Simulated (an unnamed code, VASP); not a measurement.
# One calculation of Li3ReBi, two programs

```
CELL_PARAMETERS angstrom
4.13209 2.38567 3.48144
-4.13209 2.38567 3.48144
0.00000 -4.77133 3.48144
ATOMIC_POSITIONS crystal
Li 0.07800 0.42200 0.75000
Li 0.42200 0.75000 0.07800
Li 0.92200 0.57800 0.25000
Li 0.25000 0.92200 0.57800
Li 0.57800 0.25000 0.92200
Li 0.75000 0.07800 0.42200
Re 0.75000 0.75000 0.75000
Re 0.25000 0.25000 0.25000
Bi 0.50000 0.50000 0.50000
Bi 0.00000 0.00000 0.00000
```

Alike in both runs: functional PBE; k mesh 6 × 6 × 6; occupations gaussian, width 0.1 eV; no spin polarisation.

The unnamed code relaxed the structure, and its values are those at the end. VASP's run is a single point on that final structure, the one shown.

|  | VASP | unnamed code |
| --- | --- | --- |
| version | VASP 6.6.1 | unnamed code |
| potentials or method | VASP PAW PBE potentials, release 64 (Li_sv, Re, Bi_d) | scalar-relativistic, plane waves, PAW |
| plane-wave cutoff (eV) | 1000 | 420 |
| valence electrons in the cell | 62 | 78 |

```tsv
	VASP	unnamed code	unnamed code less VASP
gap on the k mesh at the Fermi level (eV)	none	none	-
pressure (GPa)	0.0	0.0	+0.02
```

A gap of «none» marks a metal or a gap that the smearing closes. The functional is the same, so the differences come from potentials, cutoffs and numerics. VASP's potentials hold 62 valence electrons a cell and the unnamed code's 78, so a difference there can come from the potentials and not from the codes.

Spin-orbit coupling is off throughout.

Cost of the runs:

- unnamed code: 84 s of wall time on 1 thread of an Arm Neoverse V2, started by `dft run input.yaml --threads 1 --pin off --max-ram 2560MiB --backend cpu --events-out ev --progress --plain --runs-dir out`.

Each time is that of a single run on a shared host, so it is rough. The unnamed code's time covers its whole relaxation, of 4 steps. The unnamed code was a development build. These times show the scale of the cost.
